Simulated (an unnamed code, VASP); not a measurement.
One calculation of BaP, two programs

File INCAR:

```
SYSTEM = BaP
  PREC = Accurate
  ENCUT = 600
  EDIFF = 1E-6
  ISMEAR = 0
  SIGMA = 0.1
  LREAL = .False.
  LASPH = .True.
  NELM = 60
  ALGO = Normal
  ISIF = 3
  LWAVE = .False.
  LCHARG = .False.
  GGA = PE
  IBRION = 2
  NSW = 90
  EDIFFG = -0.04
```

File KPOINTS:

```
Automatic mesh
0
Gamma
  6 6 4
  0 0 0
```

POSCAR

```
BaP
1.0
    5.1129918100      0.0000000000      0.0000000000
   -2.5564959000      4.4279808000      0.0000000000
    0.0000000000      0.0000000000      5.0599587300
Ba P
2 2
Direct
    0.3333333300      0.6666666700      0.0000000000
    0.6666666700      0.3333333300      0.0000000000
    0.3333333300      0.6666666700      0.5000000000
    0.6666666700      0.3333333300      0.5000000000
```

Input for the unnamed code:

```yaml
crystal:
  lattice:
    - [5.11299181, 0.0, 0.0]
    - [-2.5564959, 4.4279808, 0.0]
    - [0.0, 0.0, 5.05995873]
  atoms:
    - { symbol: Ba, position: [0.33333333, 0.66666667, 0.0] }
    - { symbol: Ba, position: [0.66666667, 0.33333333, 0.0] }
    - { symbol: P, position: [0.33333333, 0.66666667, 0.5] }
    - { symbol: P, position: [0.66666667, 0.33333333, 0.5] }
basis:
  ecutwfc: 420
kpoints:
  mp_grid: { grid: [6, 6, 4] }
hamiltonian:
  xc: pbe
scf:
  occupations: { method: gaussian, width: 0.1 }
  lower_state_search: "off"
output:
  forces: true
  stress: true
  eigenvalues: true
relax:
  adjacent_minimum: "off"
  f_tol: 0.04
  max_steps: 70
  cell: { stress_tol: 0.4 }
```

Alike in both runs: task relaxation of cell and atoms; functional PBE; k mesh 6 × 6 × 4; occupations gaussian, width 0.1 eV; no spin polarisation.

```csv
,VASP,unnamed code
version,VASP 6.6.1,unnamed code
potentials or method,"VASP PAW PBE potentials, release 64 (Ba_sv, P), cutoff 600 eV","scalar-relativistic, plane waves, PAW"
valence electrons in the cell,30,30
```

|  | VASP | unnamed code | unnamed code less VASP |
| --- | --- | --- | --- |
| gap on the k mesh at the Fermi level, each at its own relaxed structure (eV) | none | none | - |
| relaxed volume (Å³/atom) | 42.89 | 41.75 | -1.140 |
| relaxed cell length with the largest relative difference (Å) | 5.658 | 5.601 | -0.0570 |

A gap of «none» marks a metal or a gap that the smearing closes.

Spin-orbit coupling is off throughout. Noted on VASP's run: the volume moved by over 15 %.

Cost of the runs:

|  | unnamed code | VASP |
| --- | --- | --- |
| wall time | 82 s | not given |
| run on | 1 thread | 1 core |
| processor | Arm Neoverse N1 | Intel Xeon Platinum 8488C (Sapphire Rapids) |
| launch command | `dft run input.yaml --threads 1 --pin off --max-ram 2560MiB --backend cpu --events-out ev --progress --plain --runs-dir out` | `mpirun -np 1 vasp_std > vasp.out` |

Each time is that of a single run on a host shared with other jobs, which can slow it. The unnamed code's time covers its whole relaxation, of 10 steps. The unnamed code was a development build. These times show the scale of the cost.
